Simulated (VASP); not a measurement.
Set up this calculation in VASP 6.6.1, as the native input.

- Task: single point
- Functional: PBE
- Potentials or basis: VASP PAW PBE potentials, release 64 (Tl_d)
- Cutoff: 520 eV
- k mesh: 9 × 9 × 9
- Occupations: fermi-dirac, width 0.05 eV
- Spin: no spin polarisation
- Dipole correction: no
- Further INCAR settings: ALGO = Fast; EDIFF = 1e-07; NBANDS = 26

The structure of Tl lies in POSCAR:

```
Tl
1.0
    1.7569806263      1.0143932376      8.1290461508
   -1.7569806263      1.0143932376      8.1290461508
    0.0000000000     -2.0287864751      8.1290461508
Tl
3
Direct
    0.7790593400      0.7790593400      0.7790593400
    0.2209406600      0.2209406600      0.2209406600
    0.0000000000      0.0000000000      0.0000000000
```

The input as run:

INCAR

```
ALGO     = Fast           # electronic algorithm
EDIFF    = 1E-7           # SCF threshold, eV
ENCUT    = 520            # plane-wave cutoff, eV
GGA      = PE             # functional
ISIF     = 2              # what is computed and relaxed
ISMEAR   = -1             # smearing method
LASPH    = True           # aspherical terms in the spheres
LCHARG   = False          # write CHGCAR
LREAL    = False          # projectors in reciprocal space
LWAVE    = False          # write WAVECAR
NBANDS   = 26             # bands
NELM     = 80             # most SCF steps
PREC     = Accurate       # precision mode
SIGMA    = 0.05           # smearing width, eV
```

KPOINTS

```
k-points
0
Gamma
  9 9 9
```

Potentials or basis: VASP PAW PBE potentials, release 64 (Tl_d).

The run is started by

```console
$ cat potpaw_PBE.64/Tl_d/POTCAR > POTCAR
$ mpirun -np 1 vasp_std > vasp.out
```

Results of the run:

```
Pressure               : 2.7 GPa
Largest force          : 0.044 eV/Å
Band gap on the k mesh : zero (an odd number of electrons rules out a gap without spin polarisation)
```

Caveat: spin-orbit coupling is left out, which moves the levels of the heavy elements.

Wall time 19 min on 1 thread of Oxide Virtual Turin-like Processor (shared host), peak memory 0.6 GiB.
